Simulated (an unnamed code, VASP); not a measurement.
One calculation of CsCl, two programs

```
Cs Cl
1.0
     0.00000    3.48050    3.48050
     3.48050    0.00000    3.48050
     3.48050    3.48050    0.00000
Cs Cl
1 1
Direct
  0.00000 0.00000 0.00000
  0.50000 0.50000 0.50000
```

Change from the starting cell: volume scaled by 0.975, PAW files.

Alike in both runs: task electric field gradients; functional PBE; k mesh 6 × 6 × 6; occupations fermi-dirac, width 0.02 eV; no spin polarisation.

|  | VASP | unnamed code |
| --- | --- | --- |
| version | VASP 6.6.1 | unnamed code |
| potentials or method | VASP PAW PBE potentials, release 64 (Cs_sv, Cl) | PAW with the unnamed code's default frozen-core files, scalar-relativistic |
| plane-wave cutoff (eV) | 400 | 420 |
| valence electrons in the cell | 16 | 16 |

```tsv
	VASP	unnamed code	unnamed code less VASP
gap on the k mesh at the Fermi level (eV)	4.97	4.98	+0.011
pressure (GPa)	0.7	0.7	-0.01
```

Neither program's run includes spin-orbit coupling.
